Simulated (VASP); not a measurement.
# Sc2GaAs3 (R-3m) in VASP: single point with PBE

Aim: the single point of Sc2GaAs3 with PBE.

Program: VASP 6.6.1. These are calculated values, not measurements. Logs are shortened: lines on timing, memory, paths and dates and some standing lists are left out, and cuts for length are marked.

## 1. The cell of the first run

It takes space group R-3m (No. 166, trigonal). Conventional cell: a = 5.453 Å, b = 5.453 Å, c = 14.075 Å, α = 90.00°, β = 90.00°, γ = 120.00°. Sc (site symmetry 3m) has 3 Ga at 3.20 Å and 9 As at 3.24 to 3.34 Å and 4 Sc at 3.37 to 3.49 Å within 4.2 Å. Within 3.7 Å of Ga (site symmetry -3m) lie 6 As at 2.82 Å and 6 Sc at 3.20 Å. Within 3.6 Å of As (site symmetry 2/m) lie 4 As at 2.73 Å and 2 Ga at 2.82 Å and 6 Sc at 3.24 to 3.34 Å.

The cell was generated, and may not be a known phase.

## 2. Single point, PBE

INCAR reads:

```
SYSTEM = Sc2GaAs3
PREC = Accurate ; ENCUT = 500
EDIFF = 1E-6 ; ISMEAR = 0
SIGMA = 0.2 ; LREAL = .False.
LASPH = .True. ; NELM = 120
ALGO = Normal ; ISIF = 2
LWAVE = .False. ; LCHARG = .False.
GGA = PE ; NBANDS = 34
GGA_COMPAT = .False.
```

KPOINTS reads:

```
regular mesh
0
Gamma
  4 4 4
  0 0 0
```

POSCAR reads:

```
Sc2GaAs3
1.0
    2.7263012362      1.5740307544      4.6916262017
   -2.7263012362      1.5740307544      4.6916262017
    0.0000000000     -3.1480615035      4.6916262034
Sc Ga As
2 1 3
Direct
    0.6239568011      0.6239568011      0.6239568011
    0.3760431989      0.3760431989      0.3760431989
    0.0000000000      0.0000000000      0.0000000000
    0.0000000000      0.5000000000      0.0000000000
    0.5000000000      0.0000000000      0.0000000000
    0.0000000000      0.0000000000      0.5000000000
```

Potentials or basis: VASP PAW PBE potentials, release 64 (Sc_sv, Ga_d, As).

Started as:

```sh
cat potpaw_PBE.64/Sc_sv/POTCAR potpaw_PBE.64/Ga_d/POTCAR potpaw_PBE.64/As/POTCAR > POTCAR
mpirun -np 1 vasp_std > vasp.out
```

OUTCAR:

```text
SYSTEM = Sc2GaAs3
   PREC = Accurate
   ENCUT = 500
   EDIFF = 1E-6
   ISMEAR = 0
   LREAL = .False.
   LASPH = .True.
   NELM = 120
   ISIF = 2
   GGA = PE

 ion  position               nearest neighbor table
   1  0.624  0.624  0.624-   2 3.37   2 3.37   2 3.37
   2  0.376  0.376  0.376-   1 3.37   1 3.37   1 3.37
   3  0.000  0.000  0.000-   6 2.82   6 2.82   4 2.82   5 2.82   4 2.82   5 2.82
   4  0.000  0.500  0.000-   5 2.73   5 2.73   6 2.73   6 2.73   3 2.82   3 2.82
   5  0.500  0.000  0.000-   4 2.73   4 2.73   6 2.73   6 2.73   3 2.82   3 2.82
   6  0.000  0.000  0.500-   4 2.73   5 2.73   4 2.73   5 2.73   3 2.82   3 2.82

  LATTYP: Found a trigonal (rhomboedric) cell.
 ALAT       =     5.6499245714
 COS(alpha) =     0.5343148631

  Lattice vectors:

 A1 = (   2.7263012362,   1.5740307544,   4.6916262017)
 A2 = (  -2.7263012362,   1.5740307544,   4.6916262017)
 A3 = (   0.0000000000,  -3.1480615035,   4.6916262034)

Analysis of symmetry for initial positions (statically):
=====================================================================
 Subroutine PRICEL returns:
 Original cell was already a primitive cell.

 Routine SETGRP: Setting up the symmetry group for a
 trigonal (rhombohedral) supercell.

 Subroutine GETGRP returns: Found 12 space group operations
 (whereof 12 operations were pure point group operations)
 out of a pool of 12 trial point group operations.

The static configuration has the point symmetry D_3d.

Analysis of symmetry for dynamics (positions and initial velocities):
=====================================================================
 Subroutine PRICEL returns:
 Original cell was already a primitive cell.

 Routine SETGRP: Setting up the symmetry group for a
 trigonal (rhombohedral) supercell.

 Subroutine GETGRP returns: Found 12 space group operations
 (whereof 12 operations were pure point group operations)
 out of a pool of 12 trial point group operations.

The dynamic configuration has the point symmetry D_3d.

 Subroutine INISYM returns: Found 12 space group operations
 (whereof 12 operations are pure point group operations),
 and found     1 'primitive' translations

----------------------------------------------------------------------------------------

                                     Primitive cell

  volume of cell :     120.7985

  direct lattice vectors                    reciprocal lattice vectors
     2.726301236  1.574030754  4.691626202     0.183398662  0.105885267  0.071048570
    -2.726301236  1.574030754  4.691626202    -0.183398662  0.105885267  0.071048570
     0.000000000 -3.148061504  4.691626203     0.000000000 -0.211770534  0.071048570

  length of vectors
     5.649924571  5.649924571  5.649924571     0.223371123  0.223371123  0.223371123

  position of ions in fractional coordinates (direct lattice)
     0.623956801  0.623956801  0.623956801
     0.376043199  0.376043199  0.376043199
     0.000000000  0.000000000  0.000000000
     0.000000000  0.500000000  0.000000000
     0.500000000  0.000000000  0.000000000
     0.000000000  0.000000000  0.500000000

  ion indices of the primitive-cell ions
   primitive index   ion index
                 1           1
                 2           2
                 3           3
                 4           4
                 5           5
                 6           6

----------------------------------------------------------------------------------------

 KPOINTS: regular mesh

Automatic generation of k-mesh.
 Grid dimensions read from file:
 generate k-points for:    4    4    4

 Generating k-lattice:

  Cartesian coordinates                     Fractional coordinates (reciprocal lattice)
     0.045849666  0.026471317  0.017762143     0.250000000  0.000000000  0.000000000
    -0.045849666  0.026471317  0.017762143     0.000000000  0.250000000  0.000000000
     0.000000000 -0.052942634  0.017762143     0.000000000  0.000000000  0.250000000

  Length of vectors
     0.055842781  0.055842781  0.055842781

  Shift w.r.t. Gamma in fractional coordinates (k-lattice)
     0.000000000  0.000000000  0.000000000

 Subroutine IBZKPT returns following result:
 ===========================================

 Found     13 irreducible k-points:

 Following reciprocal coordinates:
            Coordinates               Weight
  0.000000  0.000000  0.000000      1.000000
  0.250000 -0.000000  0.000000      6.000000
  0.500000 -0.000000  0.000000      3.000000
  0.250000  0.250000  0.000000      6.000000
  0.500000  0.250000  0.000000     12.000000
 -0.250000  0.250000  0.000000      6.000000
  0.500000  0.500000  0.000000      3.000000
  0.250000  0.250000  0.250000      2.000000
  0.500000  0.250000  0.250000      6.000000
 -0.250000  0.250000  0.250000      6.000000
  0.500000  0.500000  0.250000      6.000000
 -0.250000  0.500000  0.250000      6.000000
  0.500000  0.500000  0.500000      1.000000
   k-points           NKPTS =     13   k-points in BZ     NKDIM =     13   number of bands    NBANDS=     34
   number of dos      NEDOS =    301   number of ions     NIONS =      6
   total plane-waves  NPLWV =  74088
   dimension x,y,z NGX =    42 NGY =   42 NGZ =   42
   dimension x,y,z NGXF=    84 NGYF=   84 NGZF=   84
   ions per type =               2   1   3
   NGX,Y,Z   is equivalent  to a cutoff of  12.36, 12.36, 12.36 a.u.
   NGXF,Y,Z  is equivalent  to a cutoff of  24.72, 24.72, 24.72 a.u.
 SYSTEM =  Sc2GaAs3
   PREC   = accura    normal or accurate (medium, high low for compatibility)
   ISTART =      0    job   : 0-new  1-cont  2-samecut
   ICHARG =      2    charge: 1-file 2-atom 10-const
   ISPIN  =      1    spin polarized calculation?
   LNONCOLLINEAR =      F non collinear calculations
   LSORBIT =      F    spin-orbit coupling
   LASPH  =      T    aspherical Exc in radial PAW
   ENCUT  =  500.0 eV  36.75 Ry    6.06 a.u.  10.30 10.30 10.30*2*pi/ulx,y,z
   NELM   =    120;   NELMIN=  2; NELMDL= -5     # of ELM steps
   EDIFF  = 0.1E-05   stopping-criterion for ELM
   LREAL  =      F    real-space projection
   EDIFFG = 0.1E-04   stopping-criterion for IOM
   NSW    =      0    number of steps for IOM
   IBRION =     -1    ionic relax: 0-MD 1-quasi-New 2-CG
   NFREE  =      0    steps in history (QN), initial steepest desc. (CG)
   ISIF   =      2    stress and relaxation
   ISYM   =      2    0-nonsym 1-usesym 2-fastsym
   POTIM  = 0.5000    time-step for ionic-motion
   TEBEG  =    0.0;   TEEND  =   0.0 temperature during run
   PSTRESS=    0.0 pullay stress
   NELECT =      50.0000    total number of electrons
   NUPDOWN=      -1.0000    fix difference up-down
   EMIN   =  10.00;   EMAX   =-10.00  energy-range for DOS
   EFERMI =   0.00;   METHOD = LEGACY
   ISMEAR =     0;   SIGMA  =   0.20  broadening in eV -4-tet -1-fermi 0-gaus
   EFERMI_NEDOS =   21; number of points for ismear=-14 and -15
   IALGO  =     38    algorithm
   IMIX   =      4    mixing-type and parameters
     AMIX     =   0.40;   BMIX     =  1.00
     AMIX_MAG =   1.60;   BMIX_MAG =  1.00
  volume/ion in A,a.u.               =      20.13       135.86
  Fermi-wavevector in a.u.,A,eV,Ry     =   1.220050  2.305560 20.252568  1.488522
  Thomas-Fermi vector in A             =   2.355281
   LORBIT       =      0    0 simple, 1 ext, 2 COOP (PROOUT), +10 PAW based schemes
   GGA     = PE    functional components
   LHFCALC =     F    Hartree Fock is set to
   AEXX    =    0.0000 exact exchange contribution
   IVDW    =     0    specifies the selected vdW correction
   LEPSILON=     F    determine dielectric tensor
   LRPA    =     F    only Hartree local field effects (RPA)
 non-spin polarized calculation
 Gauss-broadening in eV      SIGMA  =   0.20
  energy-cutoff  :      500.00
  volume of cell :      120.80
 maximum number of plane-waves:      3084
 NGX is ok and might be reduce to    42

 number of electron      50.0000007 magnetization

 Free energy of the ion-electron system (eV)
  ---------------------------------------------------
  ext. energy  EPLUGINS =         0.00000000
  ---------------------------------------------------
  free energy    TOTEN  =       -30.80097093 eV

  energy without entropy =      -30.68332414  energy(sigma->0) =      -30.74214754

 E-fermi :   6.0480     XC(G=0): -10.5532

 val. band max:        6.0433808100   @ k =   0.5000   0.2500   0.0000
 cond. band min:       6.1203016674   @ k =  -0.2500   0.2500   0.0000
 fundamental gap:      0.0769208574
 Fermi energy:         6.0479964818

 k-point     1 :       0.0000    0.0000    0.0000
  band No.  band energies     occupation
      1     -44.3211      2.00000
      2     -44.2973      2.00000
      3     -22.9840      2.00000
      4     -22.9633      2.00000
      5     -22.9633      2.00000
      6     -22.9228      2.00000
[... 26 lines left out ...]
     33       8.6177      0.00000
     34       8.8967      0.00000

 k-point     2 :       0.2500   -0.0000    0.0000
  band No.  band energies     occupation
      1     -44.3184      2.00000
      2     -44.3000      2.00000
      3     -22.9871      2.00000
      4     -22.9678      2.00000
      5     -22.9671      2.00000
      6     -22.9149      2.00000
[... 26 lines left out ...]
     33       8.3604      0.00000
     34       8.5091      0.00000

 k-point     3 :       0.5000   -0.0000    0.0000
  band No.  band energies     occupation
      1     -44.3146      2.00000
      2     -44.3038      2.00000
      3     -22.9905      2.00000
      4     -22.9719      2.00000
      5     -22.9697      2.00000
      6     -22.9071      2.00000
[... 26 lines left out ...]
     33       7.9303      0.00000
     34       8.4504      0.00000
[... 297 lines left out ...]
 k-point    12 :      -0.2500    0.5000    0.2500
  band No.  band energies     occupation
      1     -44.3103      2.00000
      2     -44.3081      2.00000
      3     -22.9954      2.00000
      4     -22.9796      2.00000
      5     -22.9472      2.00000
      6     -22.9280      2.00000
[... 26 lines left out ...]
     33       7.9512      0.00000
     34       8.4714      0.00000

 k-point    13 :       0.5000    0.5000    0.5000
  band No.  band energies     occupation
      1     -44.3168      2.00000
      2     -44.3015      2.00000
      3     -22.9793      2.00000
      4     -22.9698      2.00000
      5     -22.9698      2.00000
      6     -22.9301      2.00000
[... 26 lines left out ...]
     33       7.9920      0.00000
     34       8.0586      0.00000

------------------------ aborting loop because EDIFF is reached ----------------------------------------

  FORCE on cell =-STRESS in cart. coord.  units (eV):
  Direction    XX          YY          ZZ          XY          YZ          ZX
  --------------------------------------------------------------------------------------
  -------------------------------------------------------------------------------------
  Total        0.0437476      0.0437476      0.0558095      0.0000000      0.0000000      0.0000000
  in kB        0.5802340      0.5802340      0.7402138      0.0000000      0.0000000      0.0000000
  external PRESSURE =       0.6335606 kB  Pullay stress =       0.0000000 kB

 VOLUME and BASIS-vectors are now :
 -----------------------------------------------------------------------------
  energy-cutoff  :      500.00
  volume of cell :      120.80
      direct lattice vectors                 reciprocal lattice vectors
     2.726301236  1.574030754  4.691626202     0.183398662  0.105885267  0.071048570
    -2.726301236  1.574030754  4.691626202    -0.183398662  0.105885267  0.071048570
     0.000000000 -3.148061504  4.691626203     0.000000000 -0.211770534  0.071048570

 POSITION                                       TOTAL-FORCE (eV/Angst)
 -----------------------------------------------------------------------------------
      0.00000      0.00000      8.78212        -0.000000     -0.000000     -0.046641
      0.00000      0.00000      5.29276        -0.000000      0.000000      0.046641
      0.00000      0.00000      0.00000        -0.000000     -0.000000      0.000000
     -1.36315      0.78702      2.34581        -0.000000     -0.000000      0.000000
      1.36315      0.78702      2.34581         0.000000      0.000000      0.000000
      0.00000     -1.57403      2.34581         0.000000      0.000000      0.000000
 -----------------------------------------------------------------------------------
    total drift:                                0.000000      0.000000     -0.000000

  FREE ENERGIE OF THE ION-ELECTRON SYSTEM (eV)
  ---------------------------------------------------
  free  energy   TOTEN  =       -30.8009709345 eV

  energy  without entropy=      -30.6833241390  energy(sigma->0) =      -30.74214754
```

It took 69 s on 1 thread of Intel Xeon 8481C, shared host; peak memory 0.27 GiB.

What came out:

- Free energy: -30.8010 eV
- Pressure: 0.1 GPa
- Largest force: 0.047 eV/Å
- Band gap on the k mesh: zero (bands 25 and 26 overlap by 1.34 eV)

Forces on the atoms (eV/Å):
```
Sc   0.000  0.000 -0.047
Sc   0.000  0.000  0.047
Ga   0.000  0.000  0.000
As   0.000  0.000  0.000
As   0.000  0.000  0.000
As   0.000  0.000  0.000
```

The gap in the log of VASP goes by the Fermi energy; the results here count the filled bands.